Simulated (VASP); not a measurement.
# Zn3SnO (Pm) in VASP: relaxation of cell and atoms with PBE

Aim: the relaxation of cell and atoms of Zn3SnO with PBE.

Program: VASP 6.6.1. These are calculated values, not measurements. Logs are shortened: lines on timing, memory, paths and dates and some standing lists are left out, and cuts for length are marked.

### Step 1. The cell of the first run

It takes space group Pm (No. 6, monoclinic). Conventional cell: a = 4.964 Å, b = 3.205 Å, c = 5.457 Å, α = 90.00°, β = 93.70°, γ = 90.00°. Zn (site symmetry m) has 2 O at 2.03 Å and 2 Zn at 2.68 Å within 2.7 Å. Within 2.8 Å of Zn (site symmetry m) lie 1 O at 2.04 Å and 1 Zn at 2.72 Å. Within 2.8 Å of Zn (site symmetry m) lie 1 O at 1.96 Å and 3 Zn at 2.68 to 2.72 Å. Sn (site symmetry m) has 10 Zn at 2.84 to 3.76 Å and 2 Sn at 3.20 Å and 6 O at 3.64 to 4.04 Å within 4.1 Å. O (site symmetry m) has 4 Zn at 1.96 to 2.04 Å within 2.6 Å.

The cell was generated, and may not be a known phase.

### Step 2. Relaxation of cell and atoms, PBE

The input, INCAR:

```
SYSTEM = Zn3SnO
PREC = Accurate
ENCUT = 600
EDIFF = 1E-7
ISMEAR = 0
SIGMA = 0.1
LREAL = .FALSE.
LASPH = .TRUE.
NELM = 120
ALGO = Normal
ISIF = 3
LWAVE = .FALSE.
LCHARG = .FALSE.
GGA = PE
IBRION = 2
NSW = 100
EDIFFG = -0.01
GGA_COMPAT = .FALSE.
NELMIN = 4
```

The input, KPOINTS:

```
Automatic mesh
0
G
  6 10 6
  0 0 0
```

The input, POSCAR:

```
Zn3SnO
1.0
    4.9642673624      0.0000000000      0.0000000000
    0.0000000000      3.2048229685      0.0000000000
   -0.3517039714      0.0000000000      5.4459224037
Zn Sn O
3 1 1
Direct
    0.3116476050      0.5000000000      0.5041230849
    0.6193100292      0.0000000000      0.9517504825
    0.8859296021      0.0000000000      0.4029522437
    0.1179915076      0.5000000000      0.0021889660
    0.5551222960      0.0000000000      0.5789832130
```

Potentials or basis: VASP PAW PBE potentials, release 64 (Zn, Sn_d, O).

Launch:

```
cat potpaw_PBE.64/Zn/POTCAR potpaw_PBE.64/Sn_d/POTCAR potpaw_PBE.64/O/POTCAR > POTCAR
mpirun -np 1 vasp_std > vasp.out
```

OUTCAR:

```text
SYSTEM = Zn3SnO
   PREC = Accurate
   ENCUT = 600
   EDIFF = 1E-7
   ISMEAR = 0
   LREAL = .FALSE.
   LASPH = .TRUE.
   NELM = 120
   ISIF = 3
   GGA = PE
   IBRION = 2
   NSW = 100
   EDIFFG = -0.01
   NELMIN = 4

 ion  position               nearest neighbor table
   1  0.312  0.500  0.504-   5 2.03   5 2.03   3 2.68   3 2.68   4 2.84   4 2.94
   2  0.619  0.000  0.952-   5 2.04   3 2.72   4 2.95   4 2.95   4 2.99   4 2.99
   3  0.886  0.000  0.403-   5 1.96   1 2.68   1 2.68   2 2.72   4 3.00   4 3.00
   4  0.118  0.500  0.002-   1 2.84   1 2.94   2 2.95   2 2.95   2 2.99   2 2.99   3 3.00   3 3.00

   5  0.555  0.000  0.579-   3 1.96   1 2.03   1 2.03   2 2.04

  LATTYP: Found a simple monoclinic cell.
 ALAT       =     4.9642673624
 B/A-ratio  =     0.6455782363
 C/A-ratio  =     1.0993097094
 COS(beta)  =    -0.0644469020

  Lattice vectors:

 A1 = (   4.9642673624,   0.0000000000,   0.0000000000)
 A2 = (   0.0000000000,   3.2048229685,   0.0000000000)
 A3 = (  -0.3517039714,   0.0000000000,   5.4459224037)

Analysis of symmetry for initial positions (statically):
=====================================================================
 Subroutine PRICEL returns:
 Original cell was already a primitive cell.

 Routine SETGRP: Setting up the symmetry group for a
 simple monoclinic supercell.

 Subroutine GETGRP returns: Found  2 space group operations
 (whereof  2 operations were pure point group operations)
 out of a pool of  4 trial point group operations.

The static configuration has the point symmetry C_1h.

Analysis of symmetry for dynamics (positions and initial velocities):
=====================================================================
 Subroutine PRICEL returns:
 Original cell was already a primitive cell.

 Routine SETGRP: Setting up the symmetry group for a
 simple monoclinic supercell.

 Subroutine GETGRP returns: Found  2 space group operations
 (whereof  2 operations were pure point group operations)
 out of a pool of  4 trial point group operations.

The dynamic configuration has the point symmetry C_1h.

 Subroutine INISYM returns: Found  2 space group operations
 (whereof  2 operations are pure point group operations),
 and found     1 'primitive' translations

----------------------------------------------------------------------------------------

                                     Primitive cell

  volume of cell :      86.6424

  direct lattice vectors                    reciprocal lattice vectors
     4.964267362  0.000000000  0.000000000     0.201439594  0.000000000  0.013009202
     0.000000000  3.204822968  0.000000000     0.000000000  0.312029716  0.000000000
    -0.351703971  0.000000000  5.445922404     0.000000000  0.000000000  0.183623623

  length of vectors
     4.964267362  3.204822968  5.457267312     0.201859231  0.312029716  0.183623623

  position of ions in fractional coordinates (direct lattice)
     0.311647605  0.500000000  0.504123085
     0.619310029  0.000000000  0.951750483
     0.885929602  0.000000000  0.402952244
     0.117991508  0.500000000  0.002188966
     0.555122296  0.000000000  0.578983213

  ion indices of the primitive-cell ions
   primitive index   ion index
                 1           1
                 2           2
                 3           3
                 4           4
                 5           5

----------------------------------------------------------------------------------------

 KPOINTS: Automatic mesh

Automatic generation of k-mesh.
 Grid dimensions read from file:
 generate k-points for:    6   10    6

 Generating k-lattice:

  Cartesian coordinates                     Fractional coordinates (reciprocal lattice)
     0.033573266  0.000000000  0.002168200     0.166666667  0.000000000  0.000000000
     0.000000000  0.031202972  0.000000000     0.000000000  0.100000000  0.000000000
     0.000000000  0.000000000  0.030603937     0.000000000  0.000000000  0.166666667

  Length of vectors
     0.033643205  0.031202972  0.030603937

  Shift w.r.t. Gamma in fractional coordinates (k-lattice)
     0.000000000  0.000000000  0.000000000

 Subroutine IBZKPT returns following result:
 ===========================================

 Found    120 irreducible k-points:

 Following reciprocal coordinates:
            Coordinates               Weight
  0.000000  0.000000  0.000000      1.000000
  0.166667  0.000000  0.000000      2.000000
  0.333333  0.000000  0.000000      2.000000
  0.500000  0.000000  0.000000      1.000000
  0.000000  0.100000  0.000000      2.000000
  0.166667  0.100000  0.000000      4.000000
[... 16 lines left out ...]
  0.333333  0.500000  0.000000      2.000000
  0.500000  0.500000  0.000000      1.000000
 [... further k-points ...]
   k-points           NKPTS =    120   k-points in BZ     NKDIM =    120   number of bands    NBANDS=     33
   number of dos      NEDOS =    301   number of ions     NIONS =      5
   total plane-waves  NPLWV =  53760
   dimension x,y,z NGX =    40 NGY =   28 NGZ =   48
   dimension x,y,z NGXF=    80 NGYF=   56 NGZF=   96
   ions per type =               3   1   1
   NGX,Y,Z   is equivalent  to a cutoff of  13.40, 14.52, 14.62 a.u.
   NGXF,Y,Z  is equivalent  to a cutoff of  26.79, 29.05, 29.24 a.u.
 SYSTEM =  Zn3SnO
   PREC   = accura    normal or accurate (medium, high low for compatibility)
   ISTART =      0    job   : 0-new  1-cont  2-samecut
   ICHARG =      2    charge: 1-file 2-atom 10-const
   ISPIN  =      1    spin polarized calculation?
   LNONCOLLINEAR =      F non collinear calculations
   LSORBIT =      F    spin-orbit coupling
   LASPH  =      T    aspherical Exc in radial PAW
   ENCUT  =  600.0 eV  44.10 Ry    6.64 a.u.   9.91  6.40 10.90*2*pi/ulx,y,z
   NELM   =    120;   NELMIN=  4; NELMDL= -5     # of ELM steps
   EDIFF  = 0.1E-06   stopping-criterion for ELM
   LREAL  =      F    real-space projection
   EDIFFG = -.1E-01   stopping-criterion for IOM
   NSW    =    100    number of steps for IOM
   IBRION =      2    ionic relax: 0-MD 1-quasi-New 2-CG
   NFREE  =      1    steps in history (QN), initial steepest desc. (CG)
   ISIF   =      3    stress and relaxation
   ISYM   =      2    0-nonsym 1-usesym 2-fastsym
   POTIM  = 0.5000    time-step for ionic-motion
   TEBEG  =    0.0;   TEEND  =   0.0 temperature during run
   PSTRESS=    0.0 pullay stress
   NELECT =      56.0000    total number of electrons
   NUPDOWN=      -1.0000    fix difference up-down
   EMIN   =  10.00;   EMAX   =-10.00  energy-range for DOS
   EFERMI =   0.00;   METHOD = LEGACY
   ISMEAR =     0;   SIGMA  =   0.10  broadening in eV -4-tet -1-fermi 0-gaus
   EFERMI_NEDOS =   21; number of points for ismear=-14 and -15
   IALGO  =     38    algorithm
   IMIX   =      4    mixing-type and parameters
     AMIX     =   0.40;   BMIX     =  1.00
     AMIX_MAG =   1.60;   BMIX_MAG =  1.00
  volume/ion in A,a.u.               =      17.33       116.94
  Fermi-wavevector in a.u.,A,eV,Ry     =   1.415448  2.674809 27.259182  2.003493
  Thomas-Fermi vector in A             =   2.536886
   LORBIT       =      0    0 simple, 1 ext, 2 COOP (PROOUT), +10 PAW based schemes
   GGA     = PE    functional components
   LHFCALC =     F    Hartree Fock is set to
   AEXX    =    0.0000 exact exchange contribution
   IVDW    =     0    specifies the selected vdW correction
   LEPSILON=     F    determine dielectric tensor
   LRPA    =     F    only Hartree local field effects (RPA)
 conjugate gradient relaxation of ions
 non-spin polarized calculation
 Gauss-broadening in eV      SIGMA  =   0.10
  energy-cutoff  :      600.00
  volume of cell :       86.64
 maximum number of plane-waves:      2915
   NGX = 19   NGY = 13   NGZ = 21

--------------------------------------- Ionic step        1  -------------------------------------------

 number of electron      56.0000009 magnetization

 Free energy of the ion-electron system (eV)
  ---------------------------------------------------
  ext. energy  EPLUGINS =         0.00000000
  ---------------------------------------------------
  free energy    TOTEN  =       -13.97688514 eV

  energy without entropy =      -13.96815660  energy(sigma->0) =      -13.97252087

------------------------ aborting loop because EDIFF is reached ----------------------------------------

  FORCE on cell =-STRESS in cart. coord.  units (eV):
  Direction    XX          YY          ZZ          XY          YZ          ZX
  --------------------------------------------------------------------------------------
  -------------------------------------------------------------------------------------
  Total       -0.2915964      0.0446323      1.0365016      0.0000000      0.0000000     -0.0236716
  in kB       -5.3921510      0.8253322     19.1668122      0.0000000      0.0000000     -0.4377312
  external PRESSURE =       4.8666645 kB  Pullay stress =       0.0000000 kB
[... 98 lines left out ...]
  FREE ENERGIE OF THE ION-ELECTRON SYSTEM (eV)
  ---------------------------------------------------
  free  energy   TOTEN  =       -13.9905877478 eV

  energy  without entropy=      -13.9836241965  energy(sigma->0) =      -13.98710597

[... ionic steps 4 to 9 ...]

--------------------------------------- Ionic step       10  -------------------------------------------

 number of electron      56.0000015 magnetization

------------------------ aborting loop because EDIFF is reached ----------------------------------------

  FORCE on cell =-STRESS in cart. coord.  units (eV):
  Direction    XX          YY          ZZ          XY          YZ          ZX
  --------------------------------------------------------------------------------------
  -------------------------------------------------------------------------------------
  Total        0.0235819      0.0227361      0.0206543      0.0000000      0.0000000      0.0261788
  in kB        0.4307305      0.4152809      0.3772564      0.0000000      0.0000000      0.4781629
  external PRESSURE =       0.4077559 kB  Pullay stress =       0.0000000 kB
[... 63 lines left out ...]
  energy  without entropy=      -13.9917472795  energy(sigma->0) =      -13.99506911

--------------------------------------- Ionic step       12  -------------------------------------------

 number of electron      56.0000015 magnetization

 Free energy of the ion-electron system (eV)
  ---------------------------------------------------
  ext. energy  EPLUGINS =         0.00000000
  ---------------------------------------------------
  free energy    TOTEN  =       -13.99846770 eV

  energy without entropy =      -13.99182583  energy(sigma->0) =      -13.99514677

 E-fermi :   4.2232     XC(G=0): -10.5803

 val. band max:        4.2209937213   @ k =   0.5000   0.4000   0.5000
 cond. band min:       4.2288302713   @ k =   0.1667   0.4000   0.5000
 fundamental gap:      0.0078365500
 Fermi energy:         4.2231646746

 k-point     1 :       0.0000    0.0000    0.0000
  band No.  band energies     occupation
      1     -17.4408      2.00000
      2     -17.2861      2.00000
      3     -17.2776      2.00000
      4     -17.2758      2.00000
      5     -17.2553      2.00000
      6     -15.0403      2.00000
[... 853 lines left out ...]
     32       7.5665      0.00000
     33       7.8953      0.00000

 [... further k-points ...]
[... 5 lines left out ...]
  --------------------------------------------------------------------------------------
  -------------------------------------------------------------------------------------
  Total       -0.0156043      0.0129770      0.0049037      0.0000000      0.0000000      0.0350600
  in kB       -0.2849141      0.2369435      0.0895356      0.0000000      0.0000000      0.6401512
  external PRESSURE =       0.0138550 kB  Pullay stress =       0.0000000 kB
[... 20 lines left out ...]
  FREE ENERGIE OF THE ION-ELECTRON SYSTEM (eV)
  ---------------------------------------------------
  free  energy   TOTEN  =       -13.9984677021 eV

  energy  without entropy=      -13.9918258325  energy(sigma->0) =      -13.99514677

 reached required accuracy - stopping structural energy minimisation
```

It took 42 min on 1 thread of Intel Xeon Platinum 8259CL at 2.50GHz (Skylake/Cascade Lake), shared host; peak memory 0.52 GiB.

What came out:

```yaml
Free_energy: -13.9985 eV
Relaxed_volume: 17.55 Å³/atom
Relaxed_cell: a = 4.900 Å, b = 3.204 Å, c = 5.598 Å, α = 90.00°, β = 93.33°, γ = 90.00°
Space_group_after_relaxing_to_0.1_Å: Pm (No. 6)
Energy_gained_by_relaxing: 4.3 meV/atom
Ionic_steps: 12
Pressure_after_relaxing: 0.0 GPa
Largest_force_after_relaxing: 0.008 eV/Å
Band_gap_on_the_k_mesh: zero (bands 28 and 29 overlap by 2.17 eV)
```

Forces in eV/Å, atoms in the order of the input:
```
Zn  -0.008  0.000  0.002
Zn   0.004  0.000 -0.003
Zn  -0.005  0.000 -0.003
Sn   0.003  0.000  0.000
O    0.005  0.000  0.004
```

Stress tensor (GPa, compression positive):
```
-0.03  0.00  0.06
 0.00  0.02  0.00
 0.06  0.00  0.01
```

Step by step:
```csv
step,energy change (eV),largest force (eV/Å),pressure (GPa),volume (Å³)
1,0.0000,0.1596,0.49,86.64
2,-0.0104,0.1002,-0.09,87.30
3,-0.0137,0.1669,-0.59,87.93
4,-0.0177,0.1105,0.06,87.28
5,-0.0178,0.1049,0.14,87.22
6,-0.0189,0.0576,0.09,87.32
7,-0.0194,0.0885,0.04,87.44
8,-0.0202,0.0651,-0.03,87.58
9,-0.0211,0.0405,-0.21,87.98
10,-0.0215,0.0233,0.04,87.72
11,-0.0215,0.0233,0.04,87.72
12,-0.0216,0.0083,0.00,87.75
```

Final structure:
```
CELL_PARAMETERS angstrom
4.89973 0.00000 0.00951
0.00000 3.20442 0.00000
-0.33621 0.00000 5.58815
ATOMIC_POSITIONS crystal
Zn 0.30624 0.50000 0.51136
Zn 0.61932 0.00000 0.94258
Zn 0.89355 0.00000 0.40705
Sn 0.11615 0.50000 0.00377
O 0.55475 0.00000 0.57524
```

Levels at points of the mesh, in eV from the Fermi level:
```tsv
k point	band 26	band 27	band 28	band 29	band 30	band 31
(0.00, 0.00, 0.00)	-3.09	-2.19	-1.68	-1.09	2.82	4.68
(0.50, 0.00, 0.00)	-3.13	-2.92	-0.88	1.87	2.54	5.24
(0.00, 0.50, 0.00)	-4.27	-1.12	0.32	0.68	0.91	1.73
(0.50, 0.50, 0.00)	-3.16	-1.72	-1.70	-0.46	0.16	1.13
(0.00, 0.00, 0.50)	-3.06	-2.53	-0.53	1.42	2.82	3.46
(0.50, 0.00, 0.50)	-2.91	-2.42	-0.86	2.64	3.87	5.62
(0.00, 0.50, 0.50)	-2.92	-1.84	-1.31	1.23	2.10	2.24
(0.50, 0.50, 0.50)	-3.82	-2.94	-2.16	-0.61	0.66	3.16
```

Caveat: spin-orbit coupling is left out, which moves the levels of the heavy elements.
